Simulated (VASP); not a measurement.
Wanted: the native input for a VASP 6.6.1 run.

* Task: relaxation of cell and atoms
* Functional: PBEsol
* Potentials or basis: VASP PAW PBE potentials, release 64 (K_sv)
* Cutoff: 500 eV
* k mesh: 5 × 5 × 5
* Occupations: fermi-dirac, width 0.1 eV
* Spin: no spin polarisation
* Dipole correction: no
* Further INCAR settings: ALGO = Normal; EDIFF = 1e-07; IBRION = 2; EDIFFG = -0.03; NSW = 60; ISIF = 3

The structure of K lies in POSCAR:

```
K
1.0
    4.2800000000      0.0000000000      0.0000000000
    0.0000000000      4.2800000000      0.0000000000
    0.0000000000      0.0000000000      4.2800000000
K
1
Direct
    0.0000000000      0.0000000000      0.0000000000
```

This isn't the form of K at room conditions, which is bcc.

These files were run (other wordings do the same):

INCAR

```
SYSTEM = K
  ALGO = Normal
  EDIFF = 1E-7
  EDIFFG = -0.03
  ENCUT = 500
  GGA = PS
  GGA_COMPAT = .False.
  IBRION = 2
  ISIF = 3
  ISMEAR = -1
  LASPH = .True.
  LCHARG = .False.
  LREAL = .False.
  LWAVE = .False.
  NELM = 120
  NELMIN = 4
  NSW = 60
  PREC = Accurate
  SIGMA = 0.1
```

KPOINTS

```
k-points
0
Gamma
  5 5 5
  0 0 0
```

Potentials or basis: VASP PAW PBE potentials, release 64 (K_sv).

Run with:

```sh
$ cat potpaw_PBE.64/K_sv/POTCAR > POTCAR
$ mpirun -np 1 vasp_std > vasp.out
```

It gave:

- Relaxed volume: 78.05 Å³/atom
- Relaxed cell: a = 4.274 Å, b = 4.274 Å, c = 4.274 Å, α = 90.00°, β = 90.00°, γ = 90.00°
- Space group after relaxing (to 0.1 Å): Pm-3m (No. 221)
- Energy gained by relaxing: 0.1 meV/atom
- Ionic steps: 2
- Pressure after relaxing: -0.1 GPa
- Band gap on the k mesh: zero (an odd number of electrons rules out a gap without spin polarisation)

Caveat: the PAW data sets were made with another functional, which shifts forces and pressure a little.

Run time: 7.4 s on 1 thread of Intel Xeon 8481C, with other jobs on the host, peak memory 0.17 GiB.
